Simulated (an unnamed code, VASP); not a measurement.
Si8N in VASP and in the unnamed code

File INCAR:

```
  ALGO = Normal
  DIPOL = 0.5 0.5 0.303
  EDIFF = 1E-6
  ENCUT = 520
  GGA = PE
  GGA_COMPAT = False
  IDIPOL = 3
  ISIF = 2
  ISMEAR = 0
  LASPH = True
  LCHARG = False
  LDIPOL = True
  LREAL = False
  LWAVE = False
  NBANDS = 52
  NELM = 120
  NELMDL = -8
  PREC = Accurate
  SIGMA = 0.05
```

Contents of KPOINTS:

```
k-points
0
Gamma
  4 4 1
```

The input POSCAR:

```
Si8N
1.0
    7.7021642883      0.0000000000      0.0000000000
    0.0000000000      6.3646813592      0.0000000000
    0.0000000000      0.0000000000     22.2525434180
Si N
16 2
Direct
    0.0000000000      0.9370679227      0.1797547330
    0.5000000000      0.9370679227      0.1797547330
    0.0000000000      0.5629320773      0.1797547330
    0.5000000000      0.5629320773      0.1797547330
    0.2500000000      0.4370679227      0.2297135909
    0.7500000000      0.4370679227      0.2297135909
    0.2500000000      0.0629320773      0.2297135909
    0.7500000000      0.0629320773      0.2297135909
    0.2500000000      0.9333044641      0.3302593493
    0.7500000000      0.9333044641      0.3302593493
    0.2500000000      0.5666955359      0.3302593493
    0.7500000000      0.5666955359      0.3302593493
    0.0000000000      0.4259907503      0.3708584346
    0.5000000000      0.4259907503      0.3708584346
    0.0000000000      0.0740092497      0.3708584346
    0.5000000000      0.0740092497      0.3708584346
    0.0000000000      0.3262999781      0.5056744843
    0.0000000000      0.5256815226      0.5056744843
```

Input for the unnamed code:

```yaml
crystal:
  lattice:
    - [7.7021642883, 0.0, 0.0]
    - [0.0, 6.3646813592, 0.0]
    - [0.0, 0.0, 22.252543418]
  atoms:
    - { symbol: Si, position: [0.0, 0.9370679227, 0.179754733] }
    - { symbol: Si, position: [0.5, 0.9370679227, 0.179754733] }
    - { symbol: Si, position: [0.0, 0.5629320773, 0.179754733] }
    - { symbol: Si, position: [0.5, 0.5629320773, 0.179754733] }
    - { symbol: Si, position: [0.25, 0.4370679227, 0.2297135909] }
    - { symbol: Si, position: [0.75, 0.4370679227, 0.2297135909] }
    - { symbol: Si, position: [0.25, 0.0629320773, 0.2297135909] }
    - { symbol: Si, position: [0.75, 0.0629320773, 0.2297135909] }
    - { symbol: Si, position: [0.25, 0.9333044641, 0.3302593493] }
    - { symbol: Si, position: [0.75, 0.9333044641, 0.3302593493] }
    - { symbol: Si, position: [0.25, 0.5666955359, 0.3302593493] }
    - { symbol: Si, position: [0.75, 0.5666955359, 0.3302593493] }
    - { symbol: Si, position: [0.0, 0.4259907503, 0.3708584346] }
    - { symbol: Si, position: [0.5, 0.4259907503, 0.3708584346] }
    - { symbol: Si, position: [0.0, 0.0740092497, 0.3708584346] }
    - { symbol: Si, position: [0.5, 0.0740092497, 0.3708584346] }
    - { symbol: "N", position: [0.0, 0.3262999781, 0.5056744843] }
    - { symbol: "N", position: [0.0, 0.5256815226, 0.5056744843] }
basis:
  ecutwfc: 420
kpoints:
  mp_grid: { grid: [4, 4, 1] }
hamiltonian:
  xc: pbe
  pseudopotentials: { kind: paw, paw: { folder: soft_1 } }
scf:
  occupations: { method: gaussian, width: 0.05 }
output:
  forces: true
  eigenvalues: true
efield:
  axis: 3
  dipole_correction: true
  ramp_width: 0.04
```

Alike in both runs: task single point; functional PBE; k mesh 4 × 4 × 1; occupations gaussian, width 0.05 eV; no spin polarisation.

|  | VASP | unnamed code |
| --- | --- | --- |
| version | VASP 6.6.1 | unnamed code |
| potentials or method | VASP PAW PBE potentials, release 64 (Si, N) | scalar-relativistic, plane waves, PAW |
| plane-wave cutoff (eV) | 520 | 420 |
| valence electrons in the cell | 74 | 74 |

|  | VASP | unnamed code | unnamed code less VASP |
| --- | --- | --- | --- |
| gap on the k mesh at the Fermi level (eV) | none | none | - |
| rms of the force components (eV/Å) | 2.426 | 2.461 | +0.0356 |

Atom by atom the forces differ by 0.036 eV/Å (rms over components). A gap of «none» marks a metal or a gap that the smearing closes. With one functional, cell and mesh, what is left measures potentials, basis and numerics.

Time and hardware:

- unnamed code: 45 s of wall time on 1 thread of an Arm Neoverse V2, started by `dft run input.yaml --threads 1 --pin off --max-ram 3072MiB --backend cpu --events-out ev --progress --plain --runs-dir out`.

Each time is that of a single run on a host shared with other jobs, which can slow it. A run may also have computed things that aren't shown. The unnamed code was a development build.
